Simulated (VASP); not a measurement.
# SiGe2 (Imma) in VASP: single point with PBE

Aim: the single point of SiGe2 with PBE.

Program: VASP 6.6.1. These are calculated values, not measurements. Logs are shortened: lines on timing, memory, paths and dates and some standing lists are left out, and cuts for length are marked.

## (1) The cell of the first run

Symmetry: Imma, No. 74, orthorhombic system. The conventional cell has a = 3.993 Å, b = 3.998 Å, c = 16.970 Å, α = 90.00°, β = 90.00°, γ = 90.00°. Within 3.2 Å of Si (site symmetry mm2) lie 2 Si at 2.40 Å and 2 Ge at 2.44 Å. Ge (site symmetry mm2) has 2 Si at 2.44 Å and 2 Ge at 2.47 Å within 3.2 Å. Within 3.3 Å of Ge (site symmetry mm2) lie 4 Ge at 2.47 Å.

## (2) Single point, PBE

The input, INCAR:

```
PREC = Accurate ; ENCUT = 520
EDIFF = 1E-6 ; ISMEAR = 0
SIGMA = 0.1 ; LREAL = False
LASPH = True ; NELM = 80
ALGO = Normal ; ISIF = 2
LWAVE = False ; LCHARG = False
GGA = PE ; NBANDS = 76
```

The input, KPOINTS:

```
regular mesh
0
Gamma
  4 2 4
```

The input, POSCAR:

```
SiGe2
1.0
    0.0000000000     -3.9983709732      0.0000000000
    7.9864612276      0.0000000000      0.0000000000
   -1.9966153069      1.9991854866      8.4848872852
Si Ge
4 8
Direct
    0.4609560507      0.3554780254      0.4219121015
    0.4609560507      0.8554780254      0.4219121015
    0.5390439493      0.1445219746      0.5780878985
    0.5390439493      0.6445219746      0.5780878985
    0.8789148162      0.3144574081      0.2578296323
    0.8789148162      0.8144574081      0.2578296323
    0.7928111362      0.0214055681      0.0856222725
    0.7928111362      0.5214055681      0.0856222725
    0.1210851838      0.1855425919      0.7421703677
    0.1210851838      0.6855425919      0.7421703677
    0.2071888638      0.4785944319      0.9143777275
    0.2071888638      0.9785944319      0.9143777275
```

Potentials or basis: VASP PAW PBE potentials, release 64 (Si, Ge_d).

Started as:

```
$ cat potpaw_PBE.64/Si/POTCAR potpaw_PBE.64/Ge_d/POTCAR > POTCAR
$ mpirun -np 1 vasp_std > vasp.out
```

OUTCAR:

```text
PREC = Accurate
   ENCUT = 520
   EDIFF = 1E-6
   ISMEAR = 0
   LREAL = False
   LASPH = True
   NELM = 80
   ISIF = 2
   GGA = PE

 ion  position               nearest neighbor table
   1  0.461  0.355  0.422-   4 2.40   3 2.40   5 2.44   5 2.44
   2  0.461  0.855  0.422-   3 2.40   4 2.40   6 2.44   6 2.44
   3  0.539  0.145  0.578-   2 2.40   1 2.40   9 2.44   9 2.44
   4  0.539  0.645  0.578-   1 2.40   2 2.40  10 2.44  10 2.44
   5  0.879  0.314  0.258-   1 2.44   1 2.44   8 2.47   7 2.47
   6  0.879  0.814  0.258-   2 2.44   2 2.44   7 2.47   8 2.47
   7  0.793  0.021  0.086-  12 2.47  12 2.47   6 2.47   5 2.47
   8  0.793  0.521  0.086-  11 2.47  11 2.47   5 2.47   6 2.47
   9  0.121  0.186  0.742-   3 2.44   3 2.44  12 2.47  11 2.47
  10  0.121  0.686  0.742-   4 2.44   4 2.44  11 2.47  12 2.47
  11  0.207  0.479  0.914-   8 2.47   8 2.47  10 2.47   9 2.47
  12  0.207  0.979  0.914-   7 2.47   7 2.47   9 2.47  10 2.47

  LATTYP: Found a base centered monoclinic cell.
 ALAT       =    17.4332767920
 B/A-ratio  =     0.2293528073
 C/A-ratio  =     0.4581158966
 COS(beta)  =    -0.2290579483

  Lattice vectors:

 A1 = (  -1.9966153069,   1.9991854866,   8.4848872852)
 A2 = (  -1.9966153069,  -1.9991854866,   8.4848872852)
 A3 = (   7.9864612276,   0.0000000000,   0.0000000000)

Analysis of symmetry for initial positions (statically):
=====================================================================
 Subroutine PRICEL returns following result:

  LATTYP: Found a body centered orthorhombic cell.
 ALAT       =     3.9932306138
 B/A-ratio  =     1.0012872684
 C/A-ratio  =     4.2496354986

  Lattice vectors:

 A1 = (  -1.9966153069,  -1.9991854866,  -8.4848872852)
 A2 = (   1.9966153069,   1.9991854866,  -8.4848872852)
 A3 = (   1.9966153069,  -1.9991854866,   8.4848872852)

   2 primitive cells build up your supercell.

 Routine SETGRP: Setting up the symmetry group for a
 base centered monoclinic supercell.

 Subroutine GETGRP returns: Found  4 space group operations
 (whereof  2 operations were pure point group operations)
 out of a pool of  4 trial point group operations.

The static configuration has the point symmetry S_2 .
 The point group associated with its full space group is C_2h.

Analysis of symmetry for dynamics (positions and initial velocities):
=====================================================================
 Subroutine PRICEL returns following result:

  LATTYP: Found a body centered orthorhombic cell.
 ALAT       =     3.9932306138
 B/A-ratio  =     1.0012872684
 C/A-ratio  =     4.2496354986

  Lattice vectors:

 A1 = (  -1.9966153069,  -1.9991854866,  -8.4848872852)
 A2 = (   1.9966153069,   1.9991854866,  -8.4848872852)
 A3 = (   1.9966153069,  -1.9991854866,   8.4848872852)

   2 primitive cells build up your supercell.

 Routine SETGRP: Setting up the symmetry group for a
 base centered monoclinic supercell.

 Subroutine GETGRP returns: Found  4 space group operations
 (whereof  2 operations were pure point group operations)
 out of a pool of  4 trial point group operations.

The dynamic configuration has the point symmetry S_2 .
 The point group associated with its full space group is C_2h.

 Subroutine INISYM returns: Found  4 space group operations
 (whereof  2 operations are pure point group operations),
 and found     2 'primitive' translations

----------------------------------------------------------------------------------------

                                     Primitive cell

  volume of cell :     135.4733

  direct lattice vectors                    reciprocal lattice vectors
    -1.996615307 -1.999185487 -8.484887285     0.000000000 -0.250101856 -0.058928302
     1.996615307  1.999185487 -8.484887285     0.250423804  0.000000000 -0.058928302
     1.996615307 -1.999185487  8.484887285     0.250423804 -0.250101856  0.000000000

  length of vectors
     8.942959663  8.942959663  8.942959663     0.256950351  0.257263729  0.353925161

  position of ions in fractional coordinates (direct lattice)
     0.039043949  0.289043949  0.750000000
     0.960956051  0.710956051  0.250000000
     0.621085184  0.371085184  0.250000000
     0.707188864  0.957188864  0.750000000
     0.378914816  0.628914816  0.750000000
     0.292811136  0.042811136  0.250000000

  ion indices of the primitive-cell ions
   primitive index   ion index
                 1           1
                 2           3
                 3           5
                 4           8
                 5           9
                 6          11

----------------------------------------------------------------------------------------

 KPOINTS: regular mesh

Automatic generation of k-mesh.
 Grid dimensions read from file:
 generate k-points for:    4    2    4

 Generating k-lattice:

  Cartesian coordinates                     Fractional coordinates (reciprocal lattice)
     0.000000000 -0.062525464  0.014732075     0.250000000  0.000000000  0.000000000
     0.062605951  0.000000000  0.014732075     0.000000000  0.500000000  0.000000000
     0.000000000  0.000000000  0.029464151     0.000000000  0.000000000  0.250000000

  Length of vectors
     0.064237588  0.064315932  0.029464151

  Shift w.r.t. Gamma in fractional coordinates (k-lattice)
     0.000000000  0.000000000  0.000000000

 -----------------------------------------------------------------------------
|                                                                             |
|           W    W    AA    RRRRR   N    N  II  N    N   GGGG   !!!           |
|           W    W   A  A   R    R  NN   N  II  NN   N  G    G  !!!           |
|           W    W  A    A  R    R  N N  N  II  N N  N  G       !!!           |
|           W WW W  AAAAAA  RRRRR   N  N N  II  N  N N  G  GGG   !            |
|           WW  WW  A    A  R   R   N   NN  II  N   NN  G    G                |
|           W    W  A    A  R    R  N    N  II  N    N   GGGG   !!!           |
|                                                                             |
|     Your reciprocal lattice and k-lattice belong to different lattice       |
|     classes:                                                                |
|                                                                             |
|        The reciprocal lattice is base-centered monoclinic,                  |
|        whereas your k-lattice is face-centered orthorhombic.                |
|                                                                             |
|     Results are often still useful ...                                      |
|                                                                             |
 -----------------------------------------------------------------------------

 Subroutine IBZKPT returns following result:
 ===========================================

 Found     14 irreducible k-points:

 Following reciprocal coordinates:
            Coordinates               Weight
  0.000000  0.000000  0.000000      1.000000
  0.250000  0.000000  0.000000      4.000000
  0.500000  0.000000  0.000000      2.000000
  0.000000  0.500000  0.000000      1.000000
  0.250000  0.500000  0.000000      4.000000
  0.500000  0.500000  0.000000      2.000000
  0.000000  0.000000  0.250000      2.000000
  0.250000  0.000000  0.250000      4.000000
  0.500000  0.000000  0.250000      2.000000
  0.000000  0.500000  0.250000      2.000000
  0.250000  0.500000  0.250000      4.000000
  0.500000  0.500000  0.250000      2.000000
  0.000000  0.000000  0.500000      1.000000
  0.000000  0.500000  0.500000      1.000000
   k-points           NKPTS =     14   k-points in BZ     NKDIM =     14   number of bands    NBANDS=     76
   number of dos      NEDOS =    301   number of ions     NIONS =     12
   total plane-waves  NPLWV = 126000
   dimension x,y,z NGX =    30 NGY =   60 NGZ =   70
   dimension x,y,z NGXF=    60 NGYF=  120 NGZF=  140
   ions per type =               4   8
   NGX,Y,Z   is equivalent  to a cutoff of  12.47, 12.49, 13.01 a.u.
   NGXF,Y,Z  is equivalent  to a cutoff of  24.95, 24.98, 26.03 a.u.
 SYSTEM =  unknown system
   PREC   = accura    normal or accurate (medium, high low for compatibility)
   ISTART =      0    job   : 0-new  1-cont  2-samecut
   ICHARG =      2    charge: 1-file 2-atom 10-const
   ISPIN  =      1    spin polarized calculation?
   LNONCOLLINEAR =      F non collinear calculations
   LSORBIT =      F    spin-orbit coupling
   LASPH  =      T    aspherical Exc in radial PAW
   ENCUT  =  520.0 eV  38.22 Ry    6.18 a.u.   7.43 14.85 16.63*2*pi/ulx,y,z
   NELM   =     80;   NELMIN=  2; NELMDL= -5     # of ELM steps
   EDIFF  = 0.1E-05   stopping-criterion for ELM
   LREAL  =      F    real-space projection
   EDIFFG = 0.1E-04   stopping-criterion for IOM
   NSW    =      0    number of steps for IOM
   IBRION =     -1    ionic relax: 0-MD 1-quasi-New 2-CG
   NFREE  =      0    steps in history (QN), initial steepest desc. (CG)
   ISIF   =      2    stress and relaxation
   ISYM   =      2    0-nonsym 1-usesym 2-fastsym
   POTIM  = 0.5000    time-step for ionic-motion
   TEBEG  =    0.0;   TEEND  =   0.0 temperature during run
   PSTRESS=    0.0 pullay stress
   NELECT =     128.0000    total number of electrons
   NUPDOWN=      -1.0000    fix difference up-down
   EMIN   =  10.00;   EMAX   =-10.00  energy-range for DOS
   EFERMI =   0.00;   METHOD = LEGACY
   ISMEAR =     0;   SIGMA  =   0.10  broadening in eV -4-tet -1-fermi 0-gaus
   EFERMI_NEDOS =   21; number of points for ismear=-14 and -15
   IALGO  =     38    algorithm
   IMIX   =      4    mixing-type and parameters
     AMIX     =   0.40;   BMIX     =  1.00
     AMIX_MAG =   1.60;   BMIX_MAG =  1.00
  volume/ion in A,a.u.               =      22.58       152.37
  Fermi-wavevector in a.u.,A,eV,Ry     =   1.275020  2.409438 22.118662  1.625676
  Thomas-Fermi vector in A             =   2.407755
   LORBIT       =      0    0 simple, 1 ext, 2 COOP (PROOUT), +10 PAW based schemes
   GGA     = PE    functional components
   LHFCALC =     F    Hartree Fock is set to
   AEXX    =    0.0000 exact exchange contribution
   IVDW    =     0    specifies the selected vdW correction
   LEPSILON=     F    determine dielectric tensor
   LRPA    =     F    only Hartree local field effects (RPA)
 non-spin polarized calculation
 Gauss-broadening in eV      SIGMA  =   0.10
  energy-cutoff  :      520.00
  volume of cell :      270.95
 maximum number of plane-waves:      7328
 NGX is ok and might be reduce to    30

 number of electron     128.0000000 magnetization

 Free energy of the ion-electron system (eV)
  ---------------------------------------------------
  ext. energy  EPLUGINS =         0.00000000
  ---------------------------------------------------
  free energy    TOTEN  =       -57.21352234 eV

  energy without entropy =      -57.21345110  energy(sigma->0) =      -57.21348672

 E-fermi :   5.1532     XC(G=0):  -9.5970

 val. band max:        4.9503247783   @ k =   0.0000   0.0000   0.0000
 cond. band min:       5.3791736346   @ k =   0.0000   0.0000   0.0000
 fundamental gap:      0.4288488563
 Fermi energy:         5.1531983800

 k-point     1 :       0.0000    0.0000    0.0000
  band No.  band energies     occupation
      1     -19.7159      2.00000
      2     -19.7099      2.00000
      3     -19.7069      2.00000
      4     -19.7011      2.00000
      5     -19.6881      2.00000
      6     -19.6769      2.00000
[... 68 lines left out ...]
     75       7.5376      0.00000
     76       8.3880      0.00000
[... 1025 lines left out ...]
     75       8.4511      0.00000
     76       8.4511      0.00000

------------------------ aborting loop because EDIFF is reached ----------------------------------------

  FORCE on cell =-STRESS in cart. coord.  units (eV):
  Direction    XX          YY          ZZ          XY          YZ          ZX
  --------------------------------------------------------------------------------------
  -------------------------------------------------------------------------------------
  Total        0.9537752      0.8373533     -1.8381756      0.0000000      0.0000000      0.0007193
  in kB        5.6399214      4.9514886    -10.8696116      0.0000000      0.0000000      0.0042532
  external PRESSURE =      -0.0927339 kB  Pullay stress =       0.0000000 kB

 VOLUME and BASIS-vectors are now :
 -----------------------------------------------------------------------------
  energy-cutoff  :      520.00
  volume of cell :      270.95
      direct lattice vectors                 reciprocal lattice vectors
     0.000000000 -3.998370973  0.000000000     0.000000000 -0.250101856  0.058928302
     7.986461228  0.000000000  0.000000000     0.125211902  0.000000000  0.029464151
    -1.996615307  1.999185487  8.484887285     0.000000000  0.000000000  0.117856604

 POSITION                                       TOTAL-FORCE (eV/Angst)
 -----------------------------------------------------------------------------------
      1.99662     -0.99959      3.57988        -0.000013      0.000000     -0.003799
      5.98985     -0.99959      3.57988        -0.000013      0.000000     -0.003799
     -0.00000     -0.99959      4.90501         0.000013      0.000000      0.003799
      3.99323     -0.99959      4.90501         0.000013      0.000000      0.003799
      1.99662     -2.99878      2.18766         0.000834      0.000000      0.013658
      5.98985     -2.99878      2.18766         0.000834      0.000000      0.013658
     -0.00000     -2.99878      0.72650        -0.000026     -0.000000     -0.003280
      3.99323     -2.99878      0.72650        -0.000026     -0.000000     -0.003280
     -0.00000      0.99959      6.29723        -0.000834     -0.000000     -0.013658
      3.99323      0.99959      6.29723        -0.000834     -0.000000     -0.013658
      1.99662      0.99959      7.75839         0.000026      0.000000      0.003280
      5.98985      0.99959      7.75839         0.000026      0.000000      0.003280
 -----------------------------------------------------------------------------------
    total drift:                                0.000000      0.000001      0.000001

  FREE ENERGIE OF THE ION-ELECTRON SYSTEM (eV)
  ---------------------------------------------------
  free  energy   TOTEN  =       -57.2135223358 eV

  energy  without entropy=      -57.2134511002  energy(sigma->0) =      -57.21348672
```

Run time: 9.4 min. Hardware: 1 thread of Intel Xeon 8481C, shared host; peak memory 0.46 GiB.

What came out:

```
Free energy            : -57.2135 eV
Pressure               : 0.0 GPa
Largest force          : 0.014 eV/Å
Band gap on the k mesh : 0.43 eV
```

Forces on the atoms (eV/Å):
```
Si   0.000  0.000 -0.004
Si   0.000  0.000 -0.004
Si   0.000  0.000  0.004
Si   0.000  0.000  0.004
Ge   0.001  0.000  0.014
Ge   0.001  0.000  0.014
Ge   0.000  0.000 -0.003
Ge   0.000  0.000 -0.003
Ge  -0.001  0.000 -0.014
Ge  -0.001  0.000 -0.014
Ge   0.000  0.000  0.003
Ge   0.000  0.000  0.003
```

Stress tensor (GPa, compression positive):
```
 0.56  0.00  0.00
 0.00  0.50  0.00
 0.00  0.00 -1.09
```

Levels at points of the mesh, in eV from the valence-band top:
```tsv
k point	band 62	band 63	band 64	band 65	band 66	band 67
(0.00, 0.00, 0.00)	-0.10	-0.04	0.00	0.43	0.44	0.72
(0.50, 0.00, 0.00)	-1.35	-1.20	-1.10	0.44	0.72	0.72
(0.00, 0.50, 0.00)	-1.49	-0.44	-0.44	1.39	1.39	1.69
(0.50, 0.50, 0.00)	-2.28	-2.21	-2.21	1.36	1.36	1.63
(0.00, 0.00, 0.50)	-1.16	-1.14	-1.06	0.44	0.57	0.72
(0.00, 0.50, 0.50)	-0.87	-0.84	-0.84	0.92	0.92	1.19
```

A k mesh can miss the band edges.
